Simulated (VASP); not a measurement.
TiTe:

```xyz
2
Lattice="0.0000 3.0501 3.0501 3.0501 0.0000 3.0501 3.0501 3.0501 0.0000" Properties=species:S:1:pos:R:3 pbc="T T T"
Ti    3.0501    3.0501    3.0501
Te    0.0000    0.0000    0.0000
```

Base run:

```yaml
Program: VASP 6.6.1
Functional: LDA
Potentials_or_basis: VASP PAW LDA potentials, release 64 (Ti_sv, Te)
Cutoff: 500 eV
k_mesh: 5 × 5 × 5
Occupations: gaussian, width 0.05 eV
Spin: collinear spin
Starting_moments: "[1.86, -0.07] μB"
Hubbard_terms: Ti d U = 1.0 eV
```

Its results: pressure -11.0 GPa; site moments Ti +1.53; Te -0.06 μB.

Task: The run is repeated on the same cell with these changes: moments at the start from [1.86, -0.07] to [1.96, 0.01]; fixed moment from none to 2.2 μB. What comes out?

Result: Pressure -9.9 GPa; site moments Ti +1.65; Te +0.00 μB.

Caveats: the cell stands under tension; the U is typed as a test and isn't derived for this compound; the total moment is fixed, so each spin has its own Fermi level and the state may be an excited one (at least some runs).

Of two timed runs behind this (LDA+U single point; inputs of 2 atoms), the shorter took 8.1 s of wall time and the longer 27 s, on one MPI rank of Intel Xeon 8481C. Launch command: `mpirun -np 1 vasp_std > vasp.out`. The hosts were shared with other jobs.
